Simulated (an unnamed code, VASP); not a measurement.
# ZrAl3B3N in VASP and in the unnamed code

```
CELL_PARAMETERS angstrom
3.01739 0.00000 0.00000
-1.50869 2.61313 0.00000
0.00000 0.00000 11.41552
ATOMIC_POSITIONS crystal
Zr 0.33333 0.66667 0.01054
Al 0.33333 0.66667 0.31398
Al 0.66667 0.33333 0.52547
Al 0.00000 0.00000 0.73036
B 0.66667 0.33333 0.17564
B 0.00000 0.00000 0.16576
B 0.66667 0.33333 0.84923
N 0.00000 0.00000 0.41903
```

Alike in both runs: functional PBE; k mesh 12 × 12 × 4; occupations gaussian, width 0.1 eV; no spin polarisation.

The unnamed code relaxed the structure, and its values are those at the end. VASP's run is a single point on that final structure, the one shown.

```csv
,VASP,unnamed code
version,VASP 6.6.1,unnamed code
potentials or method,"VASP PAW PBE potentials, release 64 (Zr_sv, Al, B, N)","scalar-relativistic, plane waves, PAW"
plane-wave cutoff (eV),520,420
valence electrons in the cell,35,35
```

The unnamed code gave:

- gap on the k mesh at the Fermi level (eV): none
- pressure (GPa): 0.0
- rms of the force components (eV/Å): 0.000

Problem. What did VASP give for the same quantities?

Solution. gap on the k mesh at the Fermi level (eV): none; pressure (GPa): 0.0; rms of the force components (eV/Å): 0.003.

A gap of «none» marks a metal or a gap that the smearing closes.

Run times:

- unnamed code: 61 s of wall time on 3 threads of an Intel Xeon at 2.5 GHz (Skylake/Cascade Lake), started by `dft run input.yaml --threads 3 --pin off --max-ram 7680MiB --backend cpu --events-out ev --progress --plain --runs-dir out`.

Each run was timed once on a host shared with other jobs, which can slow it. The unnamed code's time covers its whole relaxation, of 6 steps. The unnamed code was a development build. These times show the scale of the cost.
